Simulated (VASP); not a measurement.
# AlRu5 (P-6m2) in VASP: a series of runs, part 2 of 2

VASP 6.6.1. The steps go on from the part before.

## 5. Relaxation of shape and atoms at fixed volume, PBE (12.18 Å³/atom)

This run uses another cell than the first one, of 12.18 Å³/atom.

INCAR

```
SYSTEM = AlRu5
ALGO = Normal
EDIFF = 1E-7
EDIFFG = -0.01
ENCUT = 500
GGA = PE
GGA_COMPAT = .False.
IBRION = 2
ISIF = 4
ISMEAR = 0
LASPH = .True.
LCHARG = .False.
LREAL = .False.
LWAVE = .False.
NELM = 120
NELMIN = 4
NSW = 50
PREC = Accurate
SIGMA = 0.1
```

KPOINTS

```
k-points
0
Gamma
  12 12 4
  0 0 0
```

POSCAR

```
AlRu5
1.0
    2.6324639669      0.0000000000      0.0000000000
   -1.3162319835      2.2797806699      0.0000000000
    0.0000000000      0.0000000000     12.1732992151
Al Ru
1 5
Direct
    0.0000000000      0.0000000000      0.0000000000
    0.3333333333      0.6666666667      0.1627509828
    0.0000000000      0.0000000000      0.3312639070
    0.3333333333      0.6666666667      0.5000000000
    0.3333333333      0.6666666667      0.8372490172
    0.0000000000      0.0000000000      0.6687360930
```

On the command line:

```bash
cat potpaw_PBE.64/Al/POTCAR potpaw_PBE.64/Ru_pv/POTCAR > POTCAR
mpirun -np 1 vasp_std > vasp.out
```

Run time: 14 min. Hardware: 1 thread of Oxide Virtual Turin-like, shared host; peak memory 0.24 GiB.

It converged, with:

* Free energy: -49.3424 eV
* Energy gained by relaxing: 0.3 meV/atom
* Ionic steps: 6
* Pressure after relaxing: 46.2 GPa
* Largest force after relaxing: 0.007 eV/Å
* Band gap on the k mesh: zero (an odd number of electrons rules out a gap without spin polarisation)

Forces in eV/Å, atoms in the order of the input:
```
Al   0.000  0.000  0.000
Ru   0.000  0.000 -0.003
Ru   0.000  0.000  0.007
Ru   0.000  0.000  0.000
Ru   0.000  0.000  0.003
Ru   0.000  0.000 -0.007
```

Step by step:
| step | energy change (eV) | largest force (eV/Å) | pressure (GPa) | volume (Å³) |
| --- | --- | --- | --- | --- |
| 1 | 0.0000 | 0.1689 | 46.38 | 73.06 |
| 2 | -0.0009 | 0.0891 | 46.14 | 73.06 |
| 3 | -0.0012 | 0.0602 | 46.21 | 73.06 |
| 4 | -0.0016 | 0.0195 | 46.16 | 73.06 |
| 5 | -0.0016 | 0.0146 | 46.16 | 73.06 |
| 6 | -0.0016 | 0.0069 | 46.16 | 73.06 |

Final structure:
```
Al Ru
1.0
     2.63157    0.00000    0.00000
    -1.31579    2.27901    0.00000
     0.00000    0.00000   12.18153
Al Ru
1 5
Direct
  0.00000 0.00000 0.00000
  0.33333 0.66667 0.16204
  0.00000 0.00000 0.33094
  0.33333 0.66667 0.50000
  0.33333 0.66667 0.83796
  0.00000 0.00000 0.66906
```

Levels at points of the mesh, in eV from the Fermi level:
```
           k point  band 32  band 33  band 34  band 35  band 36  band 37  band 38  band 39  band 40  band 41
(0.00, 0.00, 0.00)    -2.64    -2.39    -2.39    -1.87    -1.33    -1.33    -0.50    -0.50     0.41     0.41
(0.50, 0.00, 0.00)    -1.25     0.10     0.39     0.50     1.49     1.59     1.79     1.83     1.92     2.08
(0.00, 0.00, 0.50)    -2.69    -2.38    -2.38    -1.35    -1.35    -0.88    -0.46    -0.46     0.20     0.34
(0.50, 0.00, 0.50)    -1.35    -0.19     0.22     0.55     1.43     1.59     1.82     1.92     2.08     2.08
```

## 6. Relaxation of shape and atoms at fixed volume, PBE (12.59 Å³/atom)

This run uses another cell than the first one, of 12.59 Å³/atom.

INCAR

```
SYSTEM = AlRu5
PREC     = Accurate       ! precision mode
ENCUT    = 500            ! plane-wave cutoff, eV
EDIFF    = 1E-7           ! SCF threshold, eV
ISMEAR   = 0              ! smearing method
SIGMA    = 0.1            ! smearing width, eV
LREAL    = .FALSE.        ! projectors in reciprocal space
LASPH    = .TRUE.         ! aspherical terms in the spheres
NELM     = 120            ! most SCF steps
ALGO     = Normal         ! electronic algorithm
ISIF     = 4              ! what is computed and relaxed
LWAVE    = .FALSE.        ! write WAVECAR
LCHARG   = .FALSE.        ! write CHGCAR
GGA      = PE             ! functional
IBRION   = 2              ! ionic algorithm
NSW      = 50             ! ionic steps
EDIFFG   = -0.01          ! ionic threshold
GGA_COMPAT= .FALSE.      
NELMIN   = 4
```

KPOINTS

```
regular mesh
0
G
  12 12 4
  0 0 0
```

POSCAR

```
AlRu5
1.0
    2.6629652057      0.0000000000      0.0000000000
   -1.3314826028      2.3061955175      0.0000000000
    0.0000000000      0.0000000000     12.3015802399
Al Ru
1 5
Direct
    0.0000000000      0.0000000000      0.0000000000
    0.3333333333      0.6666666667      0.1634886360
    0.0000000000      0.0000000000      0.3315775031
    0.3333333333      0.6666666667      0.5000000000
    0.3333333333      0.6666666667      0.8365113640
    0.0000000000      0.0000000000      0.6684224969
```

Potentials or basis: VASP PAW PBE potentials, release 64 (Al, Ru_pv).

On the command line:

```bash
cat potpaw_PBE.64/Al/POTCAR potpaw_PBE.64/Ru_pv/POTCAR > POTCAR
mpirun -np 1 vasp_std > vasp.out
```

Run time: 8.2 min. Hardware: 1 thread of Oxide Virtual Turin-like, shared host; peak memory 0.24 GiB.

Results (log left out):

| Quantity | Value |
| --- | --- |
| Free energy | -49.9436 eV |
| Energy gained by relaxing | 0.3 meV/atom |
| Ionic steps | 6 |
| Pressure after relaxing | 31.4 GPa |
| Largest force after relaxing | 0.005 eV/Å |
| Band gap on the k mesh | zero (an odd number of electrons rules out a gap without spin polarisation) |

Forces on the atoms (eV/Å):
```
Al   0.000  0.000  0.000
Ru   0.000  0.000 -0.002
Ru   0.000  0.000  0.005
Ru   0.000  0.000  0.000
Ru   0.000  0.000  0.002
Ru   0.000  0.000 -0.005
```

The path:
```tsv
step	energy change (eV)	largest force (eV/Å)	pressure (GPa)	volume (Å³)
1	0.0000	0.1548	31.65	75.55
2	-0.0009	0.0737	31.44	75.55
3	-0.0011	0.0524	31.50	75.55
4	-0.0015	0.0233	31.45	75.55
5	-0.0015	0.0161	31.44	75.55
6	-0.0015	0.0054	31.44	75.55
```

Final structure:
```
Al Ru
1.0
     2.66200    0.00000    0.00000
    -1.33100    2.30536    0.00000
     0.00000    0.00000   12.31053
Al Ru
1 5
Direct
  0.00000 0.00000 0.00000
  0.33333 0.66667 0.16276
  0.00000 0.00000 0.33126
  0.33333 0.66667 0.50000
  0.33333 0.66667 0.83724
  0.00000 0.00000 0.66874
```

Levels at points of the mesh, in eV from the Fermi level:
```
           k point  band 33  band 34  band 35  band 36  band 37  band 38  band 39  band 40
(0.00, 0.00, 0.00)    -2.27    -2.27    -1.81    -1.28    -1.28    -0.48    -0.48     0.39
(0.50, 0.00, 0.00)     0.11     0.38     0.47     1.42     1.49     1.71     1.73     1.81
(0.00, 0.00, 0.50)    -2.26    -2.26    -1.30    -1.30    -0.87    -0.44    -0.44     0.20
(0.50, 0.00, 0.50)    -0.20     0.22     0.50     1.37     1.49     1.72     1.81     1.96
```

## 7. Summary

| task | cell | k mesh | cutoff (eV) | gap on the mesh (eV) | pressure (GPa) | largest force (eV/Å) |
| --- | --- | --- | --- | --- | --- | --- |
| single point | a = 2.756, b = 2.756, c = 12.632 Å, angles 90.0, 90.0, 120.0°, 6 atoms, atomic positions A | 6 × 6 × 2 | 500 | none | 0.3 | 0.13 |
| relaxation of cell and atoms | relaxed from a = 2.756, b = 2.756, c = 12.632 Å, angles 90.0, 90.0, 120.0°, 6 atoms, atomic positions A | 12 × 12 × 4 | 600 | none | 0.0 | 0.01 |
| relaxation of shape and atoms at fixed volume | relaxed from a = 2.806, b = 2.806, c = 12.910 Å, angles 90.0, 90.0, 120.0°, 6 atoms, atomic positions B | 12 × 12 × 4 | 600 | none | -13.6 | - |
| relaxation of shape and atoms at fixed volume | relaxed from a = 2.632, b = 2.632, c = 12.173 Å, angles 90.0, 90.0, 120.0°, 6 atoms, atomic positions C | 12 × 12 × 4 | 500 | none | 46.2 | 0.01 |
| relaxation of shape and atoms at fixed volume | relaxed from a = 2.663, b = 2.663, c = 12.302 Å, angles 90.0, 90.0, 120.0°, 6 atoms, atomic positions D | 12 × 12 × 4 | 500 | none | 31.4 | 0.01 |

Alike in all rows: level PBE; potentials or basis VASP PAW PBE potentials, release 64 (Al, Ru_pv); no spin polarisation; smearing gaussian 0.1 eV.

Caveats: some runs use coarse meshes.

Total energies depend on the potentials used, so only differences within one code and one set of settings carry meaning.
